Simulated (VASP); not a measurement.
## MoS2: single point with PBE+D3(BJ)

MoS2, a slab with vacuum:

```
CELL_PARAMETERS angstrom
3.15403 0.00000 0.00000
-1.57702 2.73147 0.00000
0.00000 0.00000 23.76983
ATOMIC_POSITIONS crystal
Mo 0.00000 0.00000 0.25526
Mo 0.66667 0.83333 0.52345
S 0.33333 0.66667 0.32120
S 0.33333 0.66667 0.18932
S 0.33333 0.16667 0.58940
S 0.33333 0.16667 0.45751
```

This cell differs from its parent crystal: layers slid over each other.

```
Program             : VASP 6.6.1
Task                : single point
Functional          : PBE
Dispersion          : D3(BJ)
Potentials or basis : VASP PAW PBE potentials, release 64 (Mo_sv, S)
Cutoff              : 400 eV
k mesh              : 9 × 9 × 1
Occupations         : gaussian, width 0.05 eV
Spin                : no spin polarisation
```

```json
{
  "Largest force": "0.045 eV/Å",
  "Band gap on the k mesh": "1.47 eV (least direct gap 1.76 eV)",
  "Dispersion energy per atom": "-0.365 eV"
}
```

Forces on the atoms (eV/Å):
```
Mo   0.008  0.005  0.044
Mo  -0.008 -0.005 -0.044
S    0.004  0.002  0.004
S   -0.003 -0.002  0.017
S    0.003  0.002 -0.017
S   -0.004 -0.002 -0.004
```

Levels at points of the mesh, in eV from the valence-band top:
```
           k point  band 24  band 25  band 26  band 27  band 28  band 29
(0.00, 0.00, 0.00)    -1.74    -0.57     0.00     2.48     2.51     2.53
```

It took 7.7 min on 1 thread of Intel Xeon 8259CL, on a shared host, peak memory 0.34 GiB.

Caveat: the cell differs from its parent crystal (layers slid over each other).
